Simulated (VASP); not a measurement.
The system is VN.

```
V N
1.0
     0.00000    2.06400    2.06400
     2.06400    0.00000    2.06400
     2.06400    2.06400    0.00000
V N
1 1
Direct
  0.00000 0.00000 0.00000
  0.50000 0.50000 0.50000
```

Base run:

```yaml
Program: VASP 6.6.1
Functional: PBE
Potentials_or_basis: VASP PAW PBE potentials, release 64 (V_sv, N)
Cutoff: 600 eV
k_mesh: 14 × 14 × 14
Occupations: gaussian, width 0.05 eV
Spin: no spin polarisation
```

Its results: band gap on the k mesh zero (bands 9 and 10 overlap by 2.11 eV); pressure -2.0 GPa.

The run is repeated on the same cell with these changes: functional from PBE to RPBE. What comes out?

Band gap on the k mesh zero (bands 9 and 10 overlap by 2.10 eV); pressure 3.9 GPa.

RPBE binds less tightly than PBE, so the same cell stands under more pressure.

Caveats: the run has no spin polarisation; the cell stands under pressure (at least some runs); the PAW data sets were made with another functional, which shifts forces and pressure a little (at least some runs).

Wall-clock times with 2 atoms in the input: RPBE single point, 31 s; PBE single point, 34 s. They ran on one MPI rank of AMD EPYC 7R32 (Zen 2). Launch command: `mpirun -np 1 vasp_std > vasp.out`. The times give a sense of scale, and aren't a controlled comparison. The hosts were shared with other jobs, which can slow a run.
